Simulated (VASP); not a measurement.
# Ga2Si (P6/mmm) in VASP: further runs

The runs below take Ga2Si through single point, relaxation of cell and atoms, with PBE.

Program: VASP 6.6.1. These are calculated values, not measurements. Logs are shortened: lines on timing, memory, paths and dates and some standing lists are left out, and cuts for length are marked.

## Step 1: The cell of the first run

The structure is hexagonal, space group P6/mmm (No. 191). The conventional cell has a = 4.796 Å, b = 4.796 Å, c = 2.685 Å, α = 90.00°, β = 90.00°, γ = 120.00°. Ga (site symmetry -6m2) has 5 Ga at 2.68 to 2.77 Å and 6 Si at 3.08 Å within 3.5 Å. Si (site symmetry 6/mmm) has 2 Si at 2.68 Å and 12 Ga at 3.08 Å within 3.5 Å.

## Step 2: Single point, PBE

The input, INCAR:

```
  ALGO = Fast
  EDIFF = 1E-6
  ENCUT = 520
  GGA = PE
  ISIF = 2
  ISMEAR = 0
  LASPH = T
  LCHARG = F
  LREAL = F
  LWAVE = F
  NBANDS = 22
  NELM = 100
  PREC = Accurate
  SIGMA = 0.1
```

The input, KPOINTS:

```
k-points
0
Gamma
  12 12 18
```

The input, POSCAR:

```
Ga2Si
1.0
    4.7962979696      0.0000000000      0.0000000000
   -2.3981489848      4.1537158858      0.0000000000
    0.0000000000      0.0000000000      2.6846826784
Ga Si
2 1
Direct
    0.3333333333      0.6666666667      0.5000000000
    0.6666666667      0.3333333333      0.5000000000
    0.0000000000      0.0000000000      0.0000000000
```

Potentials or basis: VASP PAW PBE potentials, release 64 (Ga_d, Si).

On the command line:

```
$ cat potpaw_PBE.64/Ga_d/POTCAR potpaw_PBE.64/Si/POTCAR > POTCAR
$ mpirun -np 1 vasp_std > vasp.out
```

OUTCAR:

```text
EDIFF = 1E-6
   ENCUT = 520
   GGA = PE
   ISIF = 2
   ISMEAR = 0
   LASPH = T
   LREAL = F
   NELM = 100
   PREC = Accurate

 ion  position               nearest neighbor table
   1  0.333  0.667  0.500-   2 2.77   2 2.77   2 2.77
   2  0.667  0.333  0.500-   1 2.77   1 2.77   1 2.77
   3  0.000  0.000  0.000-

  LATTYP: Found a hexagonal cell.
 ALAT       =     4.7962979696
 C/A-ratio  =     0.5597405948

  Lattice vectors:

 A1 = (   4.7962979696,   0.0000000000,   0.0000000000)
 A2 = (  -2.3981489848,   4.1537158858,   0.0000000000)
 A3 = (   0.0000000000,   0.0000000000,   2.6846826784)

Analysis of symmetry for initial positions (statically):
=====================================================================
 Subroutine PRICEL returns:
 Original cell was already a primitive cell.

 Routine SETGRP: Setting up the symmetry group for a
 hexagonal supercell.

 Subroutine GETGRP returns: Found 24 space group operations
 (whereof 24 operations were pure point group operations)
 out of a pool of 24 trial point group operations.

The static configuration has the point symmetry D_6h.

Analysis of symmetry for dynamics (positions and initial velocities):
=====================================================================
 Subroutine PRICEL returns:
 Original cell was already a primitive cell.

 Routine SETGRP: Setting up the symmetry group for a
 hexagonal supercell.

 Subroutine GETGRP returns: Found 24 space group operations
 (whereof 24 operations were pure point group operations)
 out of a pool of 24 trial point group operations.

The dynamic configuration has the point symmetry D_6h.

 Subroutine INISYM returns: Found 24 space group operations
 (whereof 24 operations are pure point group operations),
 and found     1 'primitive' translations

----------------------------------------------------------------------------------------

                                     Primitive cell

  volume of cell :      53.4855

  direct lattice vectors                    reciprocal lattice vectors
     4.796297970  0.000000000  0.000000000     0.208494136  0.120374145  0.000000000
    -2.398148985  4.153715886  0.000000000     0.000000000  0.240748291  0.000000000
     0.000000000  0.000000000  2.684682678     0.000000000  0.000000000  0.372483500

  length of vectors
     4.796297970  4.796297970  2.684682678     0.240748291  0.240748291  0.372483500

  position of ions in fractional coordinates (direct lattice)
     0.333333333  0.666666667  0.500000000
     0.666666667  0.333333333  0.500000000
     0.000000000  0.000000000  0.000000000

  ion indices of the primitive-cell ions
   primitive index   ion index
                 1           1
                 2           2
                 3           3

----------------------------------------------------------------------------------------

 KPOINTS: k-points

Automatic generation of k-mesh.
 Grid dimensions read from file:
 generate k-points for:   12   12   18

 Generating k-lattice:

  Cartesian coordinates                     Fractional coordinates (reciprocal lattice)
     0.017374511  0.010031179  0.000000000     0.083333333  0.000000000  0.000000000
     0.000000000  0.020062358  0.000000000     0.000000000  0.083333333  0.000000000
     0.000000000  0.000000000  0.020693528     0.000000000  0.000000000  0.055555556

  Length of vectors
     0.020062358  0.020062358  0.020693528

  Shift w.r.t. Gamma in fractional coordinates (k-lattice)
     0.000000000  0.000000000  0.000000000

 Subroutine IBZKPT returns following result:
 ===========================================

 Found    190 irreducible k-points:

 Following reciprocal coordinates:
            Coordinates               Weight
  0.000000  0.000000  0.000000      1.000000
  0.083333 -0.000000  0.000000      6.000000
  0.166667 -0.000000  0.000000      6.000000
  0.250000 -0.000000  0.000000      6.000000
  0.333333 -0.000000  0.000000      6.000000
  0.416667 -0.000000  0.000000      6.000000
[... 16 lines left out ...]
  0.250000 -0.000000  0.055556     12.000000
  0.333333 -0.000000  0.055556     12.000000
 [... further k-points ...]
   k-points           NKPTS =    190   k-points in BZ     NKDIM =    190   number of bands    NBANDS=     22
   number of dos      NEDOS =    301   number of ions     NIONS =      3
   total plane-waves  NPLWV =  25920
   dimension x,y,z NGX =    36 NGY =   36 NGZ =   20
   dimension x,y,z NGXF=    72 NGYF=   72 NGZF=   40
   ions per type =               2   1
   NGX,Y,Z   is equivalent  to a cutoff of  12.48, 12.48, 12.38 a.u.
   NGXF,Y,Z  is equivalent  to a cutoff of  24.96, 24.96, 24.77 a.u.
 SYSTEM =  unknown system
   PREC   = accura    normal or accurate (medium, high low for compatibility)
   ISTART =      0    job   : 0-new  1-cont  2-samecut
   ICHARG =      2    charge: 1-file 2-atom 10-const
   ISPIN  =      1    spin polarized calculation?
   LNONCOLLINEAR =      F non collinear calculations
   LSORBIT =      F    spin-orbit coupling
   LASPH  =      T    aspherical Exc in radial PAW
   ENCUT  =  520.0 eV  38.22 Ry    6.18 a.u.   8.92  8.92  4.99*2*pi/ulx,y,z
   NELM   =    100;   NELMIN=  2; NELMDL= -5     # of ELM steps
   EDIFF  = 0.1E-05   stopping-criterion for ELM
   LREAL  =      F    real-space projection
   EDIFFG = 0.1E-04   stopping-criterion for IOM
   NSW    =      0    number of steps for IOM
   IBRION =     -1    ionic relax: 0-MD 1-quasi-New 2-CG
   NFREE  =      0    steps in history (QN), initial steepest desc. (CG)
   ISIF   =      2    stress and relaxation
   ISYM   =      2    0-nonsym 1-usesym 2-fastsym
   POTIM  = 0.5000    time-step for ionic-motion
   TEBEG  =    0.0;   TEEND  =   0.0 temperature during run
   PSTRESS=    0.0 pullay stress
   NELECT =      30.0000    total number of electrons
   NUPDOWN=      -1.0000    fix difference up-down
   EMIN   =  10.00;   EMAX   =-10.00  energy-range for DOS
   EFERMI =   0.00;   METHOD = LEGACY
   ISMEAR =     0;   SIGMA  =   0.10  broadening in eV -4-tet -1-fermi 0-gaus
   EFERMI_NEDOS =   21; number of points for ismear=-14 and -15
   IALGO  =     68    algorithm
   IMIX   =      4    mixing-type and parameters
     AMIX     =   0.40;   BMIX     =  1.00
     AMIX_MAG =   1.60;   BMIX_MAG =  1.00
  volume/ion in A,a.u.               =      17.83       120.31
  Fermi-wavevector in a.u.,A,eV,Ry     =   1.350112  2.551343 24.800750  1.822804
  Thomas-Fermi vector in A             =   2.477644
   LORBIT       =      0    0 simple, 1 ext, 2 COOP (PROOUT), +10 PAW based schemes
   GGA     = PE    functional components
   LHFCALC =     F    Hartree Fock is set to
   AEXX    =    0.0000 exact exchange contribution
   IVDW    =     0    specifies the selected vdW correction
   LEPSILON=     F    determine dielectric tensor
   LRPA    =     F    only Hartree local field effects (RPA)
 non-spin polarized calculation
 RMM-DIIS sequential band-by-band and
 Gauss-broadening in eV      SIGMA  =   0.10
  energy-cutoff  :      520.00
  volume of cell :       53.49
 maximum number of plane-waves:      1462
 NGX is ok and might be reduce to    36

 number of electron      29.9999989 magnetization

 Free energy of the ion-electron system (eV)
  ---------------------------------------------------
  ext. energy  EPLUGINS =         0.00000000
  ---------------------------------------------------
  free energy    TOTEN  =       -10.33767904 eV

  energy without entropy =      -10.33122029  energy(sigma->0) =      -10.33444967

 E-fermi :   6.5958     XC(G=0): -10.9874

 val. band max:        6.5893772046   @ k =   0.2500   0.2500   0.2778
 cond. band min:       6.5958304240   @ k =   0.5000  -0.0000   0.5000
 fundamental gap:      0.0064532194
 Fermi energy:         6.5957598132

 k-point     1 :       0.0000    0.0000    0.0000
  band No.  band energies     occupation
      1      -8.6066      2.00000
      2      -8.4873      2.00000
      3      -8.3592      2.00000
      4      -8.3592      2.00000
      5      -8.2869      2.00000
      6      -8.2869      2.00000
[... 14 lines left out ...]
     21      17.2527      0.00000
     22      18.9322      0.00000

 k-point     2 :       0.0833   -0.0000    0.0000
  band No.  band energies     occupation
      1      -8.6050      2.00000
      2      -8.4902      2.00000
      3      -8.3708      2.00000
      4      -8.3664      2.00000
      5      -8.2788      2.00000
      6      -8.2736      2.00000
[... 14 lines left out ...]
     21      16.9238      0.00000
     22      18.7811      0.00000

 k-point     3 :       0.1667   -0.0000    0.0000
  band No.  band energies     occupation
      1      -8.6005      2.00000
      2      -8.4986      2.00000
      3      -8.3923      2.00000
      4      -8.3815      2.00000
      5      -8.2612      2.00000
      6      -8.2471      2.00000
[... 14 lines left out ...]
     21      16.3384      0.00000
     22      18.4260      0.00000

 k-point     4 :       0.2500   -0.0000    0.0000
  band No.  band energies     occupation
      1      -8.5936      2.00000
      2      -8.5112      2.00000
      3      -8.4126      2.00000
      4      -8.3970      2.00000
      5      -8.2422      2.00000
      6      -8.2199      2.00000
[... 14 lines left out ...]
     21      16.4012      0.00000
     22      17.9631      0.00000

 k-point     5 :       0.3333   -0.0000    0.0000
  band No.  band energies     occupation
      1      -8.5851      2.00000
      2      -8.5258      2.00000
      3      -8.4284      2.00000
      4      -8.4095      2.00000
      5      -8.2260      2.00000
      6      -8.2145      2.00000
[... 417 lines left out ...]
 k-point    22 :       0.1667   -0.0000    0.0556
  band No.  band energies     occupation
      1      -8.5880      2.00000
      2      -8.4845      2.00000
      3      -8.3912      2.00000
      4      -8.3795      2.00000
      5      -8.2605      2.00000
      6      -8.2467      2.00000
[... 14 lines left out ...]
     21      17.4167      0.00000
     22      17.4909      0.00000

 k-point    23 :       0.2500   -0.0000    0.0556
  band No.  band energies     occupation
      1      -8.5810      2.00000
      2      -8.4981      2.00000
      3      -8.4115      2.00000
      4      -8.3939      2.00000
      5      -8.2416      2.00000
      6      -8.2234      2.00000
[... 14 lines left out ...]
     21      16.9684      0.00000
     22      17.5253      0.00000

 k-point    24 :       0.3333   -0.0000    0.0556
  band No.  band energies     occupation
      1      -8.5725      2.00000
      2      -8.5136      2.00000
      3      -8.4272      2.00000
      4      -8.4053      2.00000
      5      -8.2253      2.00000
      6      -8.2228      2.00000
[... 14 lines left out ...]
     21      16.4455      0.00000
     22      17.5731      0.00000

 [... further k-points ...]

------------------------ aborting loop because EDIFF is reached ----------------------------------------

  FORCE on cell =-STRESS in cart. coord.  units (eV):
  Direction    XX          YY          ZZ          XY          YZ          ZX
  --------------------------------------------------------------------------------------
  -------------------------------------------------------------------------------------
  Total        0.0369073      0.0369073      0.0426733      0.0000000      0.0000000      0.0000000
  in kB        1.1055705      1.1055705      1.2782952      0.0000000      0.0000000      0.0000000
  external PRESSURE =       1.1631454 kB  Pullay stress =       0.0000000 kB

 VOLUME and BASIS-vectors are now :
 -----------------------------------------------------------------------------
  energy-cutoff  :      520.00
  volume of cell :       53.49
      direct lattice vectors                 reciprocal lattice vectors
     4.796297970  0.000000000  0.000000000     0.208494136  0.120374145  0.000000000
    -2.398148985  4.153715886  0.000000000     0.000000000  0.240748291  0.000000000
     0.000000000  0.000000000  2.684682678     0.000000000  0.000000000  0.372483500

 POSITION                                       TOTAL-FORCE (eV/Angst)
 -----------------------------------------------------------------------------------
     -0.00000      2.76914      1.34234         0.000000     -0.000000      0.000000
      2.39815      1.38457      1.34234        -0.000000      0.000000     -0.000000
      0.00000      0.00000      0.00000         0.000000      0.000000     -0.000000
 -----------------------------------------------------------------------------------
    total drift:                                0.000000      0.000000     -0.000000

  FREE ENERGIE OF THE ION-ELECTRON SYSTEM (eV)
  ---------------------------------------------------
  free  energy   TOTEN  =       -10.3376790371 eV

  energy  without entropy=      -10.3312202942  energy(sigma->0) =      -10.33444967
```

Run time: 2.5 min. Hardware: 1 thread of Intel Xeon Platinum 8488C (Sapphire Rapids), shared host; peak memory 0.31 GiB.

Results:

| Item | Value |
| --- | --- |
| Free energy | -10.3377 eV |
| Pressure | 0.1 GPa |
| Band gap on the k mesh | zero (bands 15 and 16 overlap by 5.57 eV) |

(Continued in part 2 of 2.)

The gap in the log of VASP goes by the Fermi energy; the results here count the filled bands.